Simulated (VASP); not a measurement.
# ZnSe in VASP: further runs

ZnSe is run at these levels: PBE+D3(BJ); tasks: single point.

Everything below comes from runs of VASP 6.6.1. Logs are shortened: lines on timing, memory, paths and dates and some standing lists are left out, and cuts for length are marked.

### Step 1. The cell of the first run

The cell holds a slab with vacuum, 2 atoms: a = 4.065 Å, b = 4.065 Å, c = 18.012 Å, α = 90.00°, β = 90.00°, γ = 120.00°.

### Step 2. Single point, PBE+D3(BJ)

Input file INCAR:

```
  ALGO = Normal
  DIPOL = 0.5 0.5 0.257
  EDIFF = 1E-6
  ENCUT = 400
  GGA = PE
  GGA_COMPAT = False
  IDIPOL = 3
  ISIF = 2
  ISMEAR = 0
  IVDW = 12
  LASPH = True
  LCHARG = True
  LDIPOL = True
  LELF = True
  LREAL = False
  LVACPOTAV = True
  LVHAR = True
  LWAVE = False
  NBANDS = 16
  NELM = 120
  NELMDL = -8
  PREC = Accurate
  SIGMA = 0.05
```

Input file KPOINTS:

```
k-points
0
Gamma
  9 9 1
```

Input file POSCAR:

```
ZnSe
1.0
    4.0653986750      0.0000000000      0.0000000000
   -2.0326993375      3.5207385290      0.0000000000
    0.0000000000      0.0000000000     18.0124955132
Zn Se
1 1
Direct
    0.3333333333      0.6666666667      0.2640526824
    0.6666666667      0.3333333333      0.2498265716
```

Potentials or basis: VASP PAW PBE potentials, release 64 (Zn, Se).

Started as:

```bash
$ cat potpaw_PBE.64/Zn/POTCAR potpaw_PBE.64/Se/POTCAR > POTCAR
$ mpirun -np 1 vasp_std > vasp.out
```

OUTCAR:

```text
EDIFF = 1E-6
   ENCUT = 400
   GGA = PE
   ISIF = 2
   ISMEAR = 0
   IVDW = 12
   LASPH = True
   LREAL = False
   NELM = 120
   NELMDL = -8
   PREC = Accurate
 IVDW          = 12

 ion  position               nearest neighbor table
   1  0.333  0.667  0.264-   2 2.36   2 2.36   2 2.36
   2  0.667  0.333  0.250-   1 2.36   1 2.36   1 2.36

  LATTYP: Found a hexagonal cell.
 ALAT       =     4.0653986750
 C/A-ratio  =     4.4306836680

  Lattice vectors:

 A1 = (   4.0653986750,   0.0000000000,   0.0000000000)
 A2 = (  -2.0326993375,   3.5207385290,   0.0000000000)
 A3 = (   0.0000000000,   0.0000000000,  18.0124955132)

Analysis of symmetry for initial positions (statically):
=====================================================================
 Subroutine PRICEL returns:
 Original cell was already a primitive cell.

 Routine SETGRP: Setting up the symmetry group for a
 hexagonal supercell.

 Subroutine GETGRP returns: Found  6 space group operations
 (whereof  6 operations were pure point group operations)
 out of a pool of 24 trial point group operations.

The static configuration has the point symmetry C_3v.

Analysis of symmetry for dynamics (positions and initial velocities):
=====================================================================
 Subroutine PRICEL returns:
 Original cell was already a primitive cell.

 Routine SETGRP: Setting up the symmetry group for a
 hexagonal supercell.

 Subroutine GETGRP returns: Found  6 space group operations
 (whereof  6 operations were pure point group operations)
 out of a pool of 24 trial point group operations.

The dynamic configuration has the point symmetry C_3v.

 Subroutine INISYM returns: Found  6 space group operations
 (whereof  6 operations are pure point group operations),
 and found     1 'primitive' translations

----------------------------------------------------------------------------------------

                                     Primitive cell

  volume of cell :     257.8166

  direct lattice vectors                    reciprocal lattice vectors
     4.065398675  0.000000000  0.000000000     0.245978336  0.142015658  0.000000000
    -2.032699337  3.520738529  0.000000000     0.000000000  0.284031317  0.000000000
     0.000000000  0.000000000 18.012495513     0.000000000  0.000000000  0.055517016

  length of vectors
     4.065398675  4.065398675 18.012495513     0.284031317  0.284031317  0.055517016

[... 62 lines left out ...]
   LNONCOLLINEAR =      F non collinear calculations
   LSORBIT =      F    spin-orbit coupling
   LASPH  =      T    aspherical Exc in radial PAW
   ENCUT  =  400.0 eV  29.40 Ry    5.42 a.u.   6.63  6.63 29.37*2*pi/ulx,y,z
   NELM   =    120;   NELMIN=  2; NELMDL= -8     # of ELM steps
   EDIFF  = 0.1E-05   stopping-criterion for ELM
   LREAL  =      F    real-space projection
[... 7 lines left out ...]
   TEBEG  =    0.0;   TEEND  =   0.0 temperature during run
   PSTRESS=    0.0 pullay stress
   NELECT =      18.0000    total number of electrons
   NUPDOWN=      -1.0000    fix difference up-down
   EMIN   =  10.00;   EMAX   =-10.00  energy-range for DOS
   EFERMI =   0.00;   METHOD = LEGACY
   ISMEAR =     0;   SIGMA  =   0.05  broadening in eV -4-tet -1-fermi 0-gaus
   EFERMI_NEDOS =   21; number of points for ismear=-14 and -15
   IALGO  =     38    algorithm
   IMIX   =      4    mixing-type and parameters
     AMIX     =   0.40;   BMIX     =  1.00
     AMIX_MAG =   1.60;   BMIX_MAG =  1.00
  volume/ion in A,a.u.               =     128.91       869.92
  Fermi-wavevector in a.u.,A,eV,Ry     =   0.674107  1.273877  6.182760  0.454420
  Thomas-Fermi vector in A             =   1.750726
   LORBIT       =      0    0 simple, 1 ext, 2 COOP (PROOUT), +10 PAW based schemes
   GGA     = PE    functional components
   LHFCALC =     F    Hartree Fock is set to
   AEXX    =    0.0000 exact exchange contribution
   IVDW    =    12    specifies the selected vdW correction
   LEPSILON=     F    determine dielectric tensor
   LRPA    =     F    only Hartree local field effects (RPA)
 non-spin polarized calculation
 Gauss-broadening in eV      SIGMA  =   0.05
  energy-cutoff  :      400.00
  volume of cell :      257.82
 maximum number of plane-waves:      4763
 NGX is ok and might be reduce to    28
   NGX = 13   NGY = 13   NGZ = 59

 number of electron      17.9999999 magnetization

 dipolmoment           0.000000      0.000000     -0.042817 electrons x Angstroem

 Free energy of the ion-electron system (eV)
  ---------------------------------------------------
  ext. energy  EPLUGINS =         0.00000000
  ---------------------------------------------------
  free energy    TOTEN  =        -5.54305287 eV

  energy without entropy =       -5.54305287  energy(sigma->0) =       -5.54305287

 E-fermi :  -4.4493     XC(G=0):  -2.3016

 val. band max:       -4.6649926708   @ k =   0.0000   0.0000   0.0000
 cond. band min:      -2.7831417916   @ k =   0.0000   0.0000   0.0000
 fundamental gap:      1.8818508792
 Fermi energy:        -4.4492823340

 k-point     1 :       0.0000    0.0000    0.0000
  band No.  band energies     occupation
      1     -16.8915      2.00000
      2     -10.9945      2.00000
      3     -10.9945      2.00000
      4     -10.5559      2.00000
      5     -10.5559      2.00000
      6     -10.4874      2.00000
[... 205 lines left out ...]
      3     -10.7041      2.00000
      4     -10.6454      2.00000
      5     -10.5859      2.00000
      6     -10.2718      2.00000
[... 8 lines left out ...]
     15       4.6156      0.00000
     16       4.6635      0.00000

------------------------ aborting loop because EDIFF is reached ----------------------------------------

 Edisp (eV)   -0.27211

 E8    (eV) :    -0.1218

  FORCE on cell =-STRESS in cart. coord.  units (eV):
  Direction    XX          YY          ZZ          XY          YZ          ZX
  --------------------------------------------------------------------------------------
  -------------------------------------------------------------------------------------
  Total       0.03200     0.03200    -0.06639     0.00000     0.00000     0.00000
  in kB       0.19888     0.19888    -0.41259     0.00000     0.00000     0.00000
  external pressure =       -0.00 kB  Pullay stress =        0.00 kB

 VOLUME and BASIS-vectors are now :
 -----------------------------------------------------------------------------
  energy-cutoff  :      400.00
  volume of cell :      257.82
      direct lattice vectors                 reciprocal lattice vectors
     4.065398675  0.000000000  0.000000000     0.245978336  0.142015658  0.000000000
    -2.032699337  3.520738529  0.000000000     0.000000000  0.284031317  0.000000000
     0.000000000  0.000000000 18.012495513     0.000000000  0.000000000  0.055517016

 POSITION                                       TOTAL-FORCE (eV/Angst)
 -----------------------------------------------------------------------------------
     -0.00000      2.34716      4.75625         0.000000     -0.000000      0.008657
      2.03270      1.17358      4.50000        -0.000000      0.000000     -0.008657
 -----------------------------------------------------------------------------------
    total drift:                               -0.000007      0.000004      0.001075

  FREE ENERGIE OF THE ION-ELECTRON SYSTEM (eV)
  ---------------------------------------------------
  free  energy   TOTEN  =        -5.8151594370 eV

  energy  without entropy=       -5.8151594370  energy(sigma->0) =       -5.81515944

 vacuum level on the upper side and lower side of the slab         0.962         1.503
```

It took 32 s on 1 thread of Intel Xeon 6975P-C (Granite Rapids), shared host; peak memory 0.31 GiB.

Results:

```
Free energy                : -5.8152 eV
Largest force              : 0.009 eV/Å
Band gap on the k mesh     : 1.88 eV
Dispersion energy per atom : -0.136 eV
```

Forces on the atoms (eV/Å):
```
Zn   0.000  0.000  0.009
Se   0.000  0.000 -0.009
```

### Step 3. Single point, PBE+D3(BJ)

This run uses another cell than the first one.

Input file INCAR:

```
SYSTEM = ZnSe
PREC = Accurate
ENCUT = 400
EDIFF = 1E-6
ISMEAR = 0
SIGMA = 0.02
LREAL = .FALSE.
LASPH = .TRUE.
NELM = 120
ALGO = Normal
ISIF = 2
LWAVE = .FALSE.
LCHARG = .FALSE.
LDIPOL = .TRUE.
IDIPOL = 3
DIPOL = 0.5 0.5 0.500
GGA = PE
IVDW = 12
NBANDS = 16
GGA_COMPAT = .FALSE.
NELMDL = -8
```

Input file KPOINTS:

```
regular mesh
0
G
  9 9 1
  0 0 0
```

Input file POSCAR:

```
ZnSe
1.0
    4.0653986975      0.0000000000      0.0000000000
   -2.0326993488      3.5207385485      0.0000000000
    0.0000000000      0.0000000000     28.0000000000
Zn Se
1 1
Direct
    0.3333333333      0.6666666667      0.5045758544
    0.6666666667      0.3333333333      0.4954241456
```

Potentials or basis: VASP PAW PBE potentials, release 64 (Zn, Se).

Started as:

```bash
$ cat potpaw_PBE.64/Zn/POTCAR potpaw_PBE.64/Se/POTCAR > POTCAR
$ mpirun -np 1 vasp_std > vasp.out
```

It took 3 min on 1 thread of Intel Xeon 8481C, shared host; peak memory 0.4 GiB.

It converged, with:

```yaml
Free_energy: -5.8148 eV
Largest_force: 0.008 eV/Å
Band_gap_on_the_k_mesh: 1.88 eV
Dispersion_energy_per_atom: -0.136 eV
```

Forces on the atoms (eV/Å):
```
Zn   0.000  0.000  0.008
Se   0.000  0.000 -0.008
```

Levels at points of the mesh, in eV from the valence-band top:
```tsv
k point	band 6	band 7	band 8	band 9	band 10	band 11	band 12	band 13
(0.00, 0.00, 0.00)	-5.82	-1.51	0.00	0.00	1.88	4.97	5.73	5.80
```

### Step 4. Single point, PBE+D3(BJ)

This run uses another cell than the first one.

Edit INCAR of step 3 so:

```diff
@@ -5,3 +5,3 @@
 ISMEAR = 0
-SIGMA = 0.02
+SIGMA = 0.1
 LREAL = .FALSE.
```

Input file KPOINTS:

```
regular mesh
0
G
  6 6 1
  0 0 0
```

Input file POSCAR:

```
ZnSe
1.0
    4.1068761851      0.0000000000      0.0000000000
   -2.0534380926      3.5566591065      0.0000000000
    0.0000000000      0.0000000000     28.0000000000
Zn Se
1 1
Direct
    0.3333333333      0.6666666667      0.5086428571
    0.6666666667      0.3333333333      0.4913571429
```

Started as:

```bash
$ cat potpaw_PBE.64/Zn/POTCAR potpaw_PBE.64/Se/POTCAR > POTCAR
$ mpirun -np 1 vasp_std > vasp.out
```

It took 77 s on 1 thread of Intel Xeon (Emerald Rapids), shared host; peak memory 0.38 GiB.

It converged, with:

```
Free energy                : -5.7735 eV
Largest force              : 0.293 eV/Å
Band gap on the k mesh     : 1.81 eV
Dispersion energy per atom : -0.132 eV
```

Forces in eV/Å, atoms in the order of the input:
```
Zn   0.000  0.000 -0.293
Se   0.000  0.000  0.293
```

Levels at points of the mesh, in eV from the valence-band top:
| k point | band 7 | band 8 | band 9 | band 10 | band 11 | band 12 |
| --- | --- | --- | --- | --- | --- | --- |
| (0.00, 0.00, 0.00) | -1.64 | 0.00 | 0.00 | 1.81 | 4.48 | 5.42 |
| (0.50, 0.00, 0.00) | -4.11 | -1.22 | -0.42 | 3.18 | 4.25 | 7.16 |

### Step 5. Single point, PBE+D3(BJ)

Input file INCAR:

```
SYSTEM = ZnSe
PREC = Accurate ; ENCUT = 400
EDIFF = 1E-6 ; ISMEAR = 0
SIGMA = 0.05 ; LREAL = .False.
LASPH = .True. ; NELM = 120
ALGO = Normal ; ISIF = 2
LWAVE = .False. ; LCHARG = .False.
LDIPOL = .True. ; IDIPOL = 3
DIPOL = 0.5 0.5 0.257 ; GGA = PE
IVDW = 12 ; NBANDS = 16
GGA_COMPAT = .False. ; NELMDL = -8
```

Input file KPOINTS:

```
regular mesh
0
Gamma
  9 9 1
  0 0 0
```

Input file POSCAR:

```
ZnSe
1.0
    4.0653987105      0.0000000000      0.0000000000
   -2.0326993553      3.5207385598      0.0000000000
    0.0000000000      0.0000000000     18.0124956059
Zn Se
1 1
Direct
    0.3333333333      0.6666666667      0.2640526836
    0.6666666667      0.3333333333      0.2498265703
```

Potentials or basis: VASP PAW PBE potentials, release 64 (Zn, Se).

Started as:

```bash
$ cat potpaw_PBE.64/Zn/POTCAR potpaw_PBE.64/Se/POTCAR > POTCAR
$ mpirun -np 1 vasp_std > vasp.out
```

OUTCAR:

```text
SYSTEM = ZnSe
   PREC = Accurate
   ENCUT = 400
   EDIFF = 1E-6
   ISMEAR = 0
   LREAL = .False.
   LASPH = .True.
   NELM = 120
   ISIF = 2
   GGA = PE
   IVDW = 12
   NELMDL = -8
 IVDW          = 12

 ion  position               nearest neighbor table
   1  0.333  0.667  0.264-   2 2.36   2 2.36   2 2.36
   2  0.667  0.333  0.250-   1 2.36   1 2.36   1 2.36

  LATTYP: Found a hexagonal cell.
 ALAT       =     4.0653987105
 C/A-ratio  =     4.4306836521

  Lattice vectors:

 A1 = (   4.0653987105,   0.0000000000,   0.0000000000)
 A2 = (  -2.0326993553,   3.5207385598,   0.0000000000)
 A3 = (   0.0000000000,   0.0000000000,  18.0124956059)

Analysis of symmetry for initial positions (statically):
=====================================================================
 Subroutine PRICEL returns:
 Original cell was already a primitive cell.

 Routine SETGRP: Setting up the symmetry group for a
 hexagonal supercell.

 Subroutine GETGRP returns: Found  6 space group operations
 (whereof  6 operations were pure point group operations)
 out of a pool of 24 trial point group operations.

The static configuration has the point symmetry C_3v.

Analysis of symmetry for dynamics (positions and initial velocities):
=====================================================================
 Subroutine PRICEL returns:
 Original cell was already a primitive cell.

 Routine SETGRP: Setting up the symmetry group for a
 hexagonal supercell.

 Subroutine GETGRP returns: Found  6 space group operations
 (whereof  6 operations were pure point group operations)
 out of a pool of 24 trial point group operations.

The dynamic configuration has the point symmetry C_3v.

 Subroutine INISYM returns: Found  6 space group operations
 (whereof  6 operations are pure point group operations),
 and found     1 'primitive' translations

----------------------------------------------------------------------------------------

[... 103 lines left out ...]
   LORBIT       =      0    0 simple, 1 ext, 2 COOP (PROOUT), +10 PAW based schemes
   GGA     = PE    functional components
   LHFCALC =     F    Hartree Fock is set to
   AEXX    =    0.0000 exact exchange contribution
   IVDW    =    12    specifies the selected vdW correction
   LEPSILON=     F    determine dielectric tensor
   LRPA    =     F    only Hartree local field effects (RPA)
 non-spin polarized calculation
 Gauss-broadening in eV      SIGMA  =   0.05
  energy-cutoff  :      400.00
  volume of cell :      257.82
 maximum number of plane-waves:      4763
 NGX is ok and might be reduce to    28
   NGX = 13   NGY = 13   NGZ = 59

 number of electron      17.9999999 magnetization

 dipolmoment           0.000000      0.000000     -0.042817 electrons x Angstroem

 Free energy of the ion-electron system (eV)
  ---------------------------------------------------
  ext. energy  EPLUGINS =         0.00000000
  ---------------------------------------------------
  free energy    TOTEN  =        -5.54305287 eV

  energy without entropy =       -5.54305287  energy(sigma->0) =       -5.54305287

 E-fermi :  -4.4493     XC(G=0):  -2.3016

 val. band max:       -4.6649927204   @ k =   0.0000   0.0000   0.0000
 cond. band min:      -2.7831419303   @ k =   0.0000   0.0000   0.0000
 fundamental gap:      1.8818507901
 Fermi energy:        -4.4492823865

 k-point     1 :       0.0000    0.0000    0.0000
  band No.  band energies     occupation
      1     -16.8915      2.00000
      2     -10.9945      2.00000
      3     -10.9945      2.00000
      4     -10.5559      2.00000
      5     -10.5559      2.00000
      6     -10.4874      2.00000
[... 205 lines left out ...]
      3     -10.7041      2.00000
      4     -10.6454      2.00000
      5     -10.5859      2.00000
      6     -10.2718      2.00000
[... 8 lines left out ...]
     15       4.6156      0.00000
     16       4.6635      0.00000

------------------------ aborting loop because EDIFF is reached ----------------------------------------

 vacuum level on the upper side and lower side of the slab       (xc-potential included)        -0.423         0.088

 Edisp (eV)   -0.27211

 E8    (eV) :    -0.1218

  FORCE on cell =-STRESS in cart. coord.  units (eV):
  Direction    XX          YY          ZZ          XY          YZ          ZX
  --------------------------------------------------------------------------------------
  -------------------------------------------------------------------------------------
  Total       0.03200     0.03200    -0.06639    -0.00000     0.00000     0.00000
  in kB       0.19888     0.19888    -0.41259    -0.00000     0.00000     0.00000
  external pressure =       -0.00 kB  Pullay stress =        0.00 kB

 VOLUME and BASIS-vectors are now :
 -----------------------------------------------------------------------------
  energy-cutoff  :      400.00
  volume of cell :      257.82
      direct lattice vectors                 reciprocal lattice vectors
     4.065398711  0.000000000  0.000000000     0.245978334  0.142015657  0.000000000
    -2.032699355  3.520738560  0.000000000     0.000000000  0.284031314  0.000000000
     0.000000000  0.000000000 18.012495606     0.000000000  0.000000000  0.055517016

 POSITION                                       TOTAL-FORCE (eV/Angst)
 -----------------------------------------------------------------------------------
     -0.00000      2.34716      4.75625        -0.000000      0.000000      0.008657
      2.03270      1.17358      4.50000         0.000000     -0.000000     -0.008657
 -----------------------------------------------------------------------------------
    total drift:                               -0.000007      0.000004      0.001075

  FREE ENERGIE OF THE ION-ELECTRON SYSTEM (eV)
  ---------------------------------------------------
  free  energy   TOTEN  =        -5.8151594375 eV

  energy  without entropy=       -5.8151594375  energy(sigma->0) =       -5.81515944

 vacuum level on the upper side and lower side of the slab         0.842         1.367
```

It took 77 s on 1 thread of Intel Xeon 8481C, shared host; peak memory 0.31 GiB.

Results:

```yaml
Free_energy: -5.8152 eV
Largest_force: 0.009 eV/Å
Band_gap_on_the_k_mesh: 1.88 eV
Dispersion_energy_per_atom: -0.136 eV
```

Forces in eV/Å, atoms in the order of the input:
```
Zn   0.000  0.000  0.009
Se   0.000  0.000 -0.009
```

### Step 6. Summary

| cell | k mesh | smearing | gap on the mesh (eV) | largest force (eV/Å) |
| --- | --- | --- | --- | --- |
| a = 4.065, b = 4.065, c = 18.012 Å, angles 90.0, 90.0, 120.0°, 2 atoms, atomic positions A | 9 × 9 × 1 | gaussian 0.05 eV | 1.88 | 0.01 |
| a = 4.065, b = 4.065, c = 28.000 Å, angles 90.0, 90.0, 120.0°, 2 atoms, atomic positions A | 9 × 9 × 1 | gaussian 0.02 eV | 1.88 | 0.01 |
| a = 4.107, b = 4.107, c = 28.000 Å, angles 90.0, 90.0, 120.0°, 2 atoms, atomic positions B | 6 × 6 × 1 | gaussian 0.1 eV | 1.81 | 0.29 |

Alike in all rows: task single point; level PBE+D3(BJ); potentials or basis VASP PAW PBE potentials, release 64 (Zn, Se); no spin polarisation; cutoff (eV) 400.

Total energies depend on the potentials used, so only differences within one code and one set of settings carry meaning.
